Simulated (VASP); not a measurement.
# Mg8H in VASP: a series of runs

The runs below take Mg8H through relaxation of the atoms, single point, with PBE.

All numbers are computed with VASP 6.6.1; they aren't measurements. Logs are shortened: lines on timing, memory, paths and dates and some standing lists are left out, and cuts for length are marked.

## (1) The cell of the first run

The cell holds a slab with vacuum, 9 atoms: a = 6.420 Å, b = 5.138 Å, c = 19.164 Å, α = 90.00°, β = 90.00°, γ = 90.00°.

## (2) Relaxation of the atoms, PBE

Input file INCAR:

```
SYSTEM = Mg8H
ALGO = Normal
DIPOL = 0.5 0.5 0.313
EDIFF = 1E-6
EDIFFG = -0.025
ENCUT = 520
GGA = PE
IBRION = 2
IDIPOL = 3
ISIF = 2
ISMEAR = 0
LASPH = .True.
LCHARG = .False.
LDIPOL = .True.
LREAL = .False.
LWAVE = .False.
NELM = 60
NSW = 36
PREC = Accurate
SIGMA = 0.1
```

Input file KPOINTS:

```
k-points
0
Gamma
  4 5 1
  0 0 0
```

Input file POSCAR:

```
Mg8H
1.0
    6.4201385733      0.0000000000      0.0000000000
    0.0000000000      5.1379129567      0.0000000000
    0.0000000000      0.0000000000     19.1644777330
Mg H
8 1
Selective dynamics
Direct
    0.0000000000      0.7500000000      0.2087194890  F F F
    0.5000000000      0.7500000000      0.2087194890  F F F
    0.2500000000      0.2500000000      0.2570728643  F F F
    0.7500000000      0.2500000000      0.2570728643  F F F
    0.2500000000      0.7500000000      0.3587181927  F F F
    0.7500000000      0.7500000000      0.3587181927  F F F
    0.0000000000      0.2500000000      0.3999314690  F F F
    0.5000000000      0.2500000000      0.3999314690  F F F
    0.2500000000      0.3750000000      0.3713898506  F F T
```

Potentials or basis: VASP PAW PBE potentials, release 64 (Mg, H).

Command:

```console
cat potpaw_PBE.64/Mg/POTCAR potpaw_PBE.64/H/POTCAR > POTCAR
mpirun -np 1 vasp_std > vasp.out
```

OUTCAR:

```text
SYSTEM = Mg8H
   EDIFF = 1E-6
   EDIFFG = -0.025
   ENCUT = 520
   GGA = PE
   IBRION = 2
   ISIF = 2
   ISMEAR = 0
   LASPH = .True.
   LREAL = .False.
   NELM = 60
   NSW = 36
   PREC = Accurate

 ion  position               nearest neighbor table
   1  0.000  0.750  0.209-   3 3.17   4 3.17   3 3.17   4 3.17   2 3.21   2 3.21   6 3.29   5 3.29

   2  0.500  0.750  0.209-   3 3.17   4 3.17   3 3.17   4 3.17   1 3.21   1 3.21   6 3.29   5 3.29

   3  0.250  0.250  0.257-   1 3.17   2 3.17   1 3.17   2 3.17   7 3.17   8 3.17   4 3.21   4 3.21
                             5 3.22   5 3.22
   4  0.750  0.250  0.257-   1 3.17   2 3.17   1 3.17   2 3.17   7 3.17   8 3.17   3 3.21   3 3.21
                             6 3.22   6 3.22
   5  0.250  0.750  0.359-   9 1.94   8 3.13   7 3.13   7 3.13   8 3.13   6 3.21   6 3.21   3 3.22
                             3 3.22   2 3.29   1 3.29
   6  0.750  0.750  0.359-   7 3.13   8 3.13   7 3.13   8 3.13   5 3.21   5 3.21   4 3.22   4 3.22
                             1 3.29   2 3.29
   7  0.000  0.250  0.400-   9 1.81   6 3.13   5 3.13   5 3.13   6 3.13   4 3.17   3 3.17   8 3.21
                             8 3.21
   8  0.500  0.250  0.400-   9 1.81   6 3.13   5 3.13   5 3.13   6 3.13   4 3.17   3 3.17   7 3.21
                             7 3.21
   9  0.250  0.375  0.371-   7 1.81   8 1.81   5 1.94

  LATTYP: Found a simple orthorhombic cell.
 ALAT       =     5.1379129567
 B/A-ratio  =     1.2495615686
 C/A-ratio  =     3.7300121459

  Lattice vectors:

 A1 = (   0.0000000000,  -5.1379129567,   0.0000000000)
 A2 = (   6.4201385733,   0.0000000000,   0.0000000000)
 A3 = (   0.0000000000,   0.0000000000,  19.1644777330)

Analysis of symmetry for initial positions (statically):
=====================================================================
 Subroutine PRICEL returns:
 Original cell was already a primitive cell.

 Routine SETGRP: Setting up the symmetry group for a
 simple orthorhombic supercell.

 Subroutine GETGRP returns: Found  2 space group operations
 (whereof  1 operations were pure point group operations)
 out of a pool of  8 trial point group operations.

The static configuration has the point symmetry C_1 .
 The point group associated with its full space group is C_1h.

Analysis of symmetry for dynamics (positions and initial velocities):
=====================================================================
 Subroutine PRICEL returns:
 Original cell was already a primitive cell.

 Routine SETGRP: Setting up the symmetry group for a
 simple orthorhombic supercell.

 Subroutine GETGRP returns: Found  2 space group operations
 (whereof  1 operations were pure point group operations)
 out of a pool of  8 trial point group operations.

The dynamic configuration has the point symmetry C_1 .
 The point group associated with its full space group is C_1h.

Analysis of constrained symmetry for selective dynamics:
=====================================================================
 Subroutine PRICEL returns:
 Original cell was already a primitive cell.

 Routine SETGRP: Setting up the symmetry group for a
 simple orthorhombic supercell.

 Subroutine GETGRP returns: Found  2 space group operations
 (whereof  1 operations were pure point group operations)
 out of a pool of  8 trial point group operations.

The constrained configuration has the point symmetry C_1 .
 The point group associated with its full space group is C_1h.

 Subroutine INISYM returns: Found  2 space group operations
 (whereof  1 operations are pure point group operations),
 and found     1 'primitive' translations

----------------------------------------------------------------------------------------

                                     Primitive cell

  volume of cell :     632.1616

  direct lattice vectors                    reciprocal lattice vectors
[... 95 lines left out ...]
   PSTRESS=    0.0 pullay stress
   NELECT =      17.0000    total number of electrons
   NUPDOWN=      -1.0000    fix difference up-down
   EMIN   =  10.00;   EMAX   =-10.00  energy-range for DOS
   EFERMI =   0.00;   METHOD = LEGACY
   ISMEAR =     0;   SIGMA  =   0.10  broadening in eV -4-tet -1-fermi 0-gaus
   EFERMI_NEDOS =   21; number of points for ismear=-14 and -15
   IALGO  =     38    algorithm
   IMIX   =      4    mixing-type and parameters
     AMIX     =   0.40;   BMIX     =  1.00
     AMIX_MAG =   1.60;   BMIX_MAG =  1.00
  volume/ion in A,a.u.               =      70.24       474.00
  Fermi-wavevector in a.u.,A,eV,Ry     =   0.490473  0.926860  3.273069  0.240564
  Thomas-Fermi vector in A             =   1.493349
   LORBIT       =      0    0 simple, 1 ext, 2 COOP (PROOUT), +10 PAW based schemes
   GGA     = PE    functional components
   LHFCALC =     F    Hartree Fock is set to
   AEXX    =    0.0000 exact exchange contribution
   IVDW    =     0    specifies the selected vdW correction
   LEPSILON=     F    determine dielectric tensor
   LRPA    =     F    only Hartree local field effects (RPA)
 conjugate gradient relaxation of ions
 non-spin polarized calculation
 Gauss-broadening in eV      SIGMA  =   0.10
  energy-cutoff  :      520.00
  volume of cell :      632.16
 maximum number of plane-waves:     17060
 NGX is ok and might be reduce to    48

--------------------------------------- Ionic step        1  -------------------------------------------

 number of electron      17.0000000 magnetization

 Free energy of the ion-electron system (eV)
  ---------------------------------------------------
  ext. energy  EPLUGINS =         0.00000000
  ---------------------------------------------------
  free energy    TOTEN  =       -12.48565757 eV

  energy without entropy =      -12.45430599  energy(sigma->0) =      -12.46998178

------------------------ aborting loop because EDIFF is reached ----------------------------------------

  FORCE on cell =-STRESS in cart. coord.  units (eV):
  Direction    XX          YY          ZZ          XY          YZ          ZX
  --------------------------------------------------------------------------------------
  -------------------------------------------------------------------------------------
  Total       -1.9640677     -0.6759190     -0.0282461      0.0000000     -0.8571370      0.0000000
  in kB       -4.9778167     -1.7130780     -0.0715880      0.0000000     -2.1723644      0.0000000
  external PRESSURE =      -2.2541609 kB  Pullay stress =       0.0000000 kB
[... 73 lines left out ...]
--------------------------------------- Ionic step        3  -------------------------------------------

 number of electron      17.0000000 magnetization

 dipolmoment           0.000000      0.000000     -0.000066 electrons x Angstroem

------------------------ aborting loop because EDIFF is reached ----------------------------------------

  FORCE on cell =-STRESS in cart. coord.  units (eV):
  Direction    XX          YY          ZZ          XY          YZ          ZX
  --------------------------------------------------------------------------------------
  -------------------------------------------------------------------------------------
  Total       -2.0694306     -0.6905653     -0.0199340      0.0000000     -0.8512368      0.0000000
  in kB       -5.2448529     -1.7501979     -0.0505215      0.0000000     -2.1574107      0.0000000
  external PRESSURE =      -2.3485241 kB  Pullay stress =       0.0000000 kB
[... 75 lines left out ...]
 number of electron      17.0000000 magnetization

------------------------ aborting loop because EDIFF is reached ----------------------------------------

 vacuum level on the upper side and lower side of the slab       (xc-potential included)         0.016        -0.097

  FORCE on cell =-STRESS in cart. coord.  units (eV):
  Direction    XX          YY          ZZ          XY          YZ          ZX
  --------------------------------------------------------------------------------------
  -------------------------------------------------------------------------------------
  Total       -2.5363196     -0.7442762      0.1182842      0.0000000     -0.7288689      0.0000000
  in kB       -6.4281564     -1.8863252      0.2997846      0.0000000     -1.8472763      0.0000000
  external PRESSURE =      -2.6715657 kB  Pullay stress =       0.0000000 kB
[... 116 lines left out ...]
--------------------------------------- Ionic step        8  -------------------------------------------

 number of electron      17.0000000 magnetization

 dipolmoment           0.000000      0.000000      0.018522 electrons x Angstroem

 Free energy of the ion-electron system (eV)
  ---------------------------------------------------
  ext. energy  EPLUGINS =         0.00000000
  ---------------------------------------------------
  free energy    TOTEN  =       -12.52567067 eV

  energy without entropy =      -12.49193662  energy(sigma->0) =      -12.50880365

 E-fermi :  -1.8631     XC(G=0):  -3.4441

 val. band max:       -1.8659971117   @ k =   0.2500   0.4000   0.0000
 cond. band min:      -1.8152702613   @ k =   0.5000   0.0000   0.0000
 fundamental gap:      0.0507268503
 Fermi energy:        -1.8631161422

 k-point     1 :       0.0000    0.0000    0.0000
  band No.  band energies     occupation
      1      -9.1597      2.00000
      2      -6.6217      2.00000
      3      -5.3304      2.00000
      4      -4.3057      2.00000
      5      -3.3885      2.00000
      6      -2.9424      2.00000
      7      -2.6038      2.00000
      8      -2.1181      1.99969
      9      -2.0924      1.99882
     10      -1.0148      0.00000
     11      -0.5416      0.00000
     12      -0.0266      0.00000
     13       0.2854      0.00000
[... 116 lines left out ...]
      2      -6.0973      2.00000
      3      -5.5294      2.00000
      4      -5.0144      2.00000
      5      -4.1587      2.00000
      6      -3.9121      2.00000
      7      -3.1712      2.00000
      8      -2.8718      2.00000
      9      -1.5256      0.00000
     10      -1.1273      0.00000
     11      -0.6556      0.00000
     12      -0.1714      0.00000
     13       0.0573      0.00000

------------------------ aborting loop because EDIFF is reached ----------------------------------------

 vacuum level on the upper side and lower side of the slab       (xc-potential included)        -0.076        -0.193

  FORCE on cell =-STRESS in cart. coord.  units (eV):
  Direction    XX          YY          ZZ          XY          YZ          ZX
  --------------------------------------------------------------------------------------
  -------------------------------------------------------------------------------------
  Total       -2.7318313     -0.7682218      0.2618091      0.0000000     -0.6040689      0.0000000
  in kB       -6.9236693     -1.9470141      0.6635402      0.0000000     -1.5309780      0.0000000
  external PRESSURE =      -2.7357144 kB  Pullay stress =       0.0000000 kB
[... 24 lines left out ...]
  FREE ENERGIE OF THE ION-ELECTRON SYSTEM (eV)
  ---------------------------------------------------
  free  energy   TOTEN  =       -12.5256706706 eV

  energy  without entropy=      -12.4919366199  energy(sigma->0) =      -12.50880365

 reached required accuracy - stopping structural energy minimisation

 vacuum level on the upper side and lower side of the slab         1.886         1.764
```

Wall time 13 min (1 thread of Intel Xeon 8481C, shared host); peak memory 0.67 GiB.

Results:

- Free energy: -12.5257 eV
- Energy gained by relaxing: 4.4 meV/atom
- Ionic steps: 8
- Band gap on the k mesh: zero (an odd number of electrons rules out a gap without spin polarisation)

The path:
| step | energy change (eV) | largest force on free atoms (eV/Å) | pressure (GPa) |
| --- | --- | --- | --- |
| 1 | 0.0000 | 0.1925 | -0.23 |
| 2 | -0.0018 | 0.1942 | -0.23 |
| 3 | -0.0072 | 0.1959 | -0.23 |
| 4 | -0.0180 | 0.1880 | -0.25 |
| 5 | -0.0354 | 0.1096 | -0.27 |
| 6 | -0.0172 | 0.3500 | -0.26 |
| 7 | -0.0395 | 0.0399 | -0.27 |
| 8 | -0.0400 | 0.0047 | -0.27 |

Final structure:
```
Mg H
1.0
     6.42014    0.00000    0.00000
     0.00000    5.13791    0.00000
     0.00000    0.00000   19.16448
Mg H
8 1
Cartesian
  0.0000 3.8534 4.0000
  3.2101 3.8534 4.0000
  1.6050 1.2845 4.9267
  4.8151 1.2845 4.9267
  1.6050 3.8534 6.8746
  4.8151 3.8534 6.8746
  0.0000 1.2845 7.6645
  3.2101 1.2845 7.6645
  1.6050 1.9267 6.8327
```

Levels at points of the mesh, in eV from the Fermi level:
```
           k point  band 7  band 8  band 9  band 10  band 11  band 12
(0.00, 0.00, 0.00)   -0.74   -0.25   -0.23     0.85     1.32     1.84
(0.50, 0.00, 0.00)   -0.17    0.05    0.19     0.75     1.23     1.59
```

[end of part 1 of 2]

The gap in the log of VASP goes by the Fermi energy; the results here count the filled bands.